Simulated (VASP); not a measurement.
Input of a VASP 6.6.1 run:

INCAR

```
SYSTEM = Tb2PbF
PREC = Accurate
ENCUT = 600
EDIFF = 1E-6
ISMEAR = 0
SIGMA = 0.1
LREAL = .FALSE.
LASPH = .TRUE.
NELM = 200
ALGO = Normal
ISIF = 2
LWAVE = .FALSE.
LCHARG = .FALSE.
GGA = PE
NBANDS = 28
GGA_COMPAT = .FALSE.
LMAXMIX = 6
```

File KPOINTS:

```
Automatic mesh
0
G
  10 10 8
  0 0 0
```

File POSCAR:

```
Tb2PbF
1.0
    4.4331590707      0.0000000000      0.0000000000
    0.0000000000      4.4331590707      0.0000000000
    0.0000000000      0.0000000000      5.9464745756
Tb Pb F
2 1 1
Direct
    0.5000000000      0.5000000000      0.0000000000
    0.0000000000      0.0000000000      0.0000000000
    0.5000000000      0.5000000000      0.5000000000
    0.0000000000      0.0000000000      0.5000000000
```

Potentials or basis: VASP PAW PBE potentials, release 64 (Tb_3, Pb_d, F), 4f in core.

Command:

```bash
$ cat potpaw_PBE.64/Tb_3/POTCAR potpaw_PBE.64/Pb_d/POTCAR potpaw_PBE.64/F/POTCAR > POTCAR
$ mpirun -np 1 vasp_std > vasp.out
```

**Question.** What does it give for the band gap on the k mesh?

**Answer.** Zero (an odd number of electrons rules out a gap without spin polarisation).

**Question.** Estimate the pressure.

**Answer.** 0.0 GPa.

Caveat: spin-orbit coupling is left out, which moves the levels of the heavy elements; the 4f electrons are frozen in the core, so they carry no moment and show no levels; the run has no spin polarisation. With open d or f shells a metallic result of PBE can be an artefact of self-interaction; +U or a hybrid may open a gap.

The PBE single point behind this (4 atoms in its input) took 2 min (wall time) on one MPI rank of Intel Xeon 6975P-C (Granite Rapids). The host was shared with other jobs.
